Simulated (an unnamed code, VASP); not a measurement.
**AgBr: VASP beside the unnamed code**

File INCAR:

```
PREC     = Accurate       # precision mode
ENCUT    = 500            # plane-wave cutoff, eV
EDIFF    = 1E-6           # SCF threshold, eV
ISMEAR   = -1             # smearing method
SIGMA    = 0.05           # smearing width, eV
LREAL    = False          # projectors in reciprocal space
LASPH    = True           # aspherical terms in the spheres
NELM     = 120            # most SCF steps
ALGO     = Normal         # electronic algorithm
ISIF     = 2              # what is computed and relaxed
LWAVE    = False          # write WAVECAR
LCHARG   = False          # write CHGCAR
GGA      = PE             # functional
IVDW     = 12             # dispersion correction
NBANDS   = 16             # bands
GGA_COMPAT= False
```

The input KPOINTS:

```
regular mesh
0
Gamma
  8 8 8
```

Contents of POSCAR:

```
AgBr
1.0
    0.0000000000      2.8891581698      2.8891581698
    2.8891581698      0.0000000000      2.8891581698
    2.8891581698      2.8891581698      0.0000000000
Ag Br
1 1
Direct
    0.0000000000      0.0000000000      0.0000000000
    0.5000000000      0.5000000000      0.5000000000
```

Contents of input.yaml:

```yaml
crystal:
  lattice:
    - [0.0, 2.8891581698, 2.8891581698]
    - [2.8891581698, 0.0, 2.8891581698]
    - [2.8891581698, 2.8891581698, 0.0]
  atoms:
    - { symbol: Ag, position: [0.0, 0.0, 0.0] }
    - { symbol: Br, position: [0.5, 0.5, 0.5] }
hamiltonian:
  xc: pbe
  pseudopotentials: { kind: paw }
  dispersion: d3bj
kpoints:
  mp_grid: { grid: [8, 8, 8] }
scf:
  occupations: { method: fermi_dirac, width: 0.05 }
output:
  forces: true
  stress: true
  eigenvalues: true
  write_density: true
  write_potential: true
  elf: true
  volumetric_format: npy
```

Alike in both runs: task single point; functional PBE; dispersion D3(BJ); k mesh 8 × 8 × 8; occupations fermi-dirac, width 0.05 eV; no spin polarisation.

|  | VASP | unnamed code |
| --- | --- | --- |
| version | VASP 6.6.1 | unnamed code |
| potentials or method | VASP PAW PBE potentials, release 64 (Ag, Br) | unnamed-code PAW |
| plane-wave cutoff (eV) | 500 | 420 |
| valence electrons in the cell | 18 | 26 |

|  | VASP | unnamed code | unnamed code less VASP |
| --- | --- | --- | --- |
| gap on the k mesh at the Fermi level (eV) | 0.68 | 0.68 | +0.001 |
| least direct gap on the mesh (eV) | 2.54 | 2.54 | +0.001 |
| pressure (GPa) | -1.1 | -1.1 | +0.03 |

VASP's potentials hold 18 valence electrons a cell and the unnamed code's 26, so a difference there can come from the potentials and not from the codes.

Time and hardware:

|  | VASP | unnamed code |
| --- | --- | --- |
| wall time | not given | 1.1 s |
| run on | 1 core | 2 threads |
| processor | Intel Xeon Platinum 8259CL (Skylake/Cascade Lake) | Arm Neoverse V1 |
| launch command | `mpirun -np 1 vasp_std > vasp.out` | `dft run input.yaml --threads 2 --pin off --max-ram 5120MiB --backend cpu --events-out ev --progress --plain --runs-dir out` |

Each time is that of a single run on a host shared with other jobs, which can slow it. A time includes anything else that the run computed. The unnamed code was a development build. These times show the scale of the cost.
